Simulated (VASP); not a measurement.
# SiC (F-43m) in VASP: further runs, part 2 of 2

VASP 6.6.1. Earlier steps stand in the parts before.

## (3) Single point, r2SCAN

POSCAR reads:

```
SiC
1.0
    0.0000000000      2.1781086303      2.1781086303
    2.1781086303      0.0000000000      2.1781086303
    2.1781086303      2.1781086303      0.0000000000
C Si
1 1
Direct
    0.7500000000      0.7500000000      0.7500000000
    0.5000000000      0.5000000000      0.5000000000
```

INCAR.step1 reads:

```
SYSTEM = SiC
ALGO = Normal ; EDIFF = 1E-5
ENCUT = 660 ; GGA = PE
GGA_COMPAT = .FALSE. ; ISMEAR = 0
LASPH = .TRUE. ; LCHARG = .FALSE.
LREAL = .FALSE. ; LWAVE = .TRUE.
NBANDS = 11 ; NELM = 120
PREC = Accurate ; SIGMA = 0.02
```

INCAR.step2 reads:

```
SYSTEM = SiC
ALGO = Normal ; EDIFF = 1E-6
ENCUT = 660 ; GGA_COMPAT = .FALSE.
ISIF = 2 ; ISMEAR = 0
ISTART = 1 ; LASPH = .TRUE.
LCHARG = .FALSE. ; LMIXTAU = .TRUE.
LREAL = .FALSE. ; LWAVE = .FALSE.
METAGGA = R2SCAN ; NBANDS = 11
NELM = 120 ; PREC = Accurate
SIGMA = 0.02
```

KPOINTS reads:

```
k-points
0
G
  10 10 10
  0 0 0
```

Potentials or basis: VASP PAW PBE potentials, release 64 (C, Si).

Command:

```
$ cat potpaw_PBE.64/C/POTCAR potpaw_PBE.64/Si/POTCAR > POTCAR
$ cp INCAR.step1 INCAR
$ mpirun -np 1 vasp_std > vasp.out
$ cp INCAR.step2 INCAR
$ mpirun -np 1 vasp_std > vasp.out
```

OUTCAR:

```text
SYSTEM = SiC
   EDIFF = 1E-6
   ENCUT = 660
   ISIF = 2
   ISMEAR = 0
   ISTART = 1
   LASPH = .TRUE.
   LREAL = .FALSE.
   METAGGA = R2SCAN
   NELM = 120
   PREC = Accurate

 ion  position               nearest neighbor table
   1  0.750  0.750  0.750-   2 1.89   2 1.89   2 1.89   2 1.89
   2  0.500  0.500  0.500-   1 1.89   1 1.89   1 1.89   1 1.89

  LATTYP: Found a face centered cubic cell.
 ALAT       =     4.3562172606

  Lattice vectors:

 A1 = (   0.0000000000,   2.1781086303,   2.1781086303)
 A2 = (   2.1781086303,   0.0000000000,   2.1781086303)
 A3 = (   2.1781086303,   2.1781086303,   0.0000000000)

Analysis of symmetry for initial positions (statically):
=====================================================================
 Subroutine PRICEL returns:
 Original cell was already a primitive cell.

 Routine SETGRP: Setting up the symmetry group for a
 face centered cubic supercell.

 Subroutine GETGRP returns: Found 24 space group operations
 (whereof 24 operations were pure point group operations)
 out of a pool of 48 trial point group operations.

The static configuration has the point symmetry T_d .

Analysis of symmetry for dynamics (positions and initial velocities):
=====================================================================
 Subroutine PRICEL returns:
 Original cell was already a primitive cell.

 Routine SETGRP: Setting up the symmetry group for a
 face centered cubic supercell.

 Subroutine GETGRP returns: Found 24 space group operations
 (whereof 24 operations were pure point group operations)
 out of a pool of 48 trial point group operations.

The dynamic configuration has the point symmetry T_d .

 Subroutine INISYM returns: Found 24 space group operations
 (whereof 24 operations are pure point group operations),
 and found     1 'primitive' translations

----------------------------------------------------------------------------------------

[... 119 lines left out ...]
   AEXX    =    0.0000 exact exchange contribution
   IVDW    =     0    specifies the selected vdW correction
   LEPSILON=     F    determine dielectric tensor
   LRPA    =     F    only Hartree local field effects (RPA)
 non-spin polarized calculation
 Gauss-broadening in eV      SIGMA  =   0.02
  energy-cutoff  :      660.00
  volume of cell :       20.67
 maximum number of plane-waves:       821
 NGX is ok and might be reduce to    28

 number of electron       8.0000000 magnetization

 Free energy of the ion-electron system (eV)
  ---------------------------------------------------
  ext. energy  EPLUGINS =         0.00000000
  ---------------------------------------------------
  free energy    TOTEN  =       -19.33151398 eV

  energy without entropy =      -19.33151398  energy(sigma->0) =      -19.33151398

 E-fermi :   8.1043     XC(G=0): -11.9396

 val. band max:        7.9939029984   @ k =   0.0000   0.0000   0.0000
 cond. band min:       9.7201754070   @ k =   0.5000   0.5000   0.0000
 fundamental gap:      1.7262724086
 Fermi energy:         8.1043454124

 k-point     1 :       0.0000    0.0000    0.0000
  band No.  band energies     occupation
      1      -8.1940      2.00000
      2       7.9939      2.00000
      3       7.9939      2.00000
      4       7.9939      2.00000
      5      14.8442      0.00000
      6      15.8545      0.00000
      7      15.8545      0.00000
      8      15.8545      0.00000
      9      23.2123      0.00000
     10      23.2123      0.00000
     11      25.7789      0.00000
[... 309 lines left out ...]
 k-point    24 :       0.4000    0.3000    0.0000
  band No.  band energies     occupation
      1      -4.9568      2.00000
      2       2.1577      2.00000
      3       4.7208      2.00000
      4       5.2467      2.00000
      5      11.2941      0.00000
      6      14.1623      0.00000
      7      20.5073      0.00000
      8      20.8105      0.00000
      9      22.8520      0.00000
     10      27.0933      0.00000
     11      30.5095      0.00000

 [... further k-points ...]

------------------------ aborting loop because EDIFF is reached ----------------------------------------

  FORCE on cell =-STRESS in cart. coord.  units (eV):
  Direction    XX          YY          ZZ          XY          YZ          ZX
  --------------------------------------------------------------------------------------
  -------------------------------------------------------------------------------------
  Total       -0.0481497     -0.0481497     -0.0481497      0.0000000     -0.0000000      0.0000000
  in kB       -3.7328043     -3.7328043     -3.7328043      0.0000000     -0.0000000      0.0000000
  external PRESSURE =      -3.7328043 kB  Pullay stress =       0.0000000 kB

 VOLUME and BASIS-vectors are now :
 -----------------------------------------------------------------------------
  energy-cutoff  :      660.00
  volume of cell :       20.67
      direct lattice vectors                 reciprocal lattice vectors
     0.000000000  2.178108630  2.178108630    -0.229556962  0.229556962  0.229556962
     2.178108630  0.000000000  2.178108630     0.229556962 -0.229556962  0.229556962
     2.178108630  2.178108630  0.000000000     0.229556962  0.229556962 -0.229556962

 POSITION                                       TOTAL-FORCE (eV/Angst)
 -----------------------------------------------------------------------------------
      3.26716      3.26716      3.26716         0.000000      0.000000     -0.000000
      2.17811      2.17811      2.17811        -0.000000     -0.000000      0.000000
 -----------------------------------------------------------------------------------
    total drift:                               -0.000000     -0.000000     -0.000000

  FREE ENERGIE OF THE ION-ELECTRON SYSTEM (eV)
  ---------------------------------------------------
  free  energy   TOTEN  =       -19.3315139805 eV

  energy  without entropy=      -19.3315139805  energy(sigma->0) =      -19.33151398
```

OUTCAR.step1:

```text
SYSTEM = SiC
   EDIFF = 1E-5
   ENCUT = 660
   GGA = PE
   ISMEAR = 0
   LASPH = .TRUE.
   LREAL = .FALSE.
[... 557 lines left out ...]
      3.26716      3.26716      3.26716         0.000000      0.000000      0.000000
      2.17811      2.17811      2.17811        -0.000000     -0.000000     -0.000000
 -----------------------------------------------------------------------------------
    total drift:                               -0.000000     -0.000000     -0.000000

  FREE ENERGIE OF THE ION-ELECTRON SYSTEM (eV)
  ---------------------------------------------------
  free  energy   TOTEN  =       -15.0604840675 eV

  energy  without entropy=      -15.0604840675  energy(sigma->0) =      -15.06048407
```

It took 70 s on 1 thread of Intel Xeon 8481C, shared host; peak memory 0.16 GiB.

Results:

```yaml
Free_energy: -19.3315 eV
Pressure: -0.4 GPa
Band_gap_on_the_k_mesh: 1.73 eV (least direct gap 5.06 eV)
```

Levels at points of the mesh, in eV from the valence-band top:
| k point | band 1 | band 2 | band 3 | band 4 | band 5 | band 6 | band 7 | band 8 | band 9 |
| --- | --- | --- | --- | --- | --- | --- | --- | --- | --- |
| (0.00, 0.00, 0.00) | -16.19 | 0.00 | 0.00 | 0.00 | 6.85 | 7.86 | 7.86 | 7.86 | 15.22 |
| (0.50, 0.00, 0.00) | -12.56 | -8.82 | -1.11 | -1.11 | 6.01 | 7.76 | 7.76 | 10.96 | 17.43 |
| (0.50, 0.50, 0.00) | -11.09 | -8.05 | -3.34 | -3.34 | 1.73 | 4.83 | 15.15 | 15.15 | 16.01 |

Caveat: the PAW data sets were made with another functional, which shifts forces and pressure a little. A k mesh can miss the band edges.
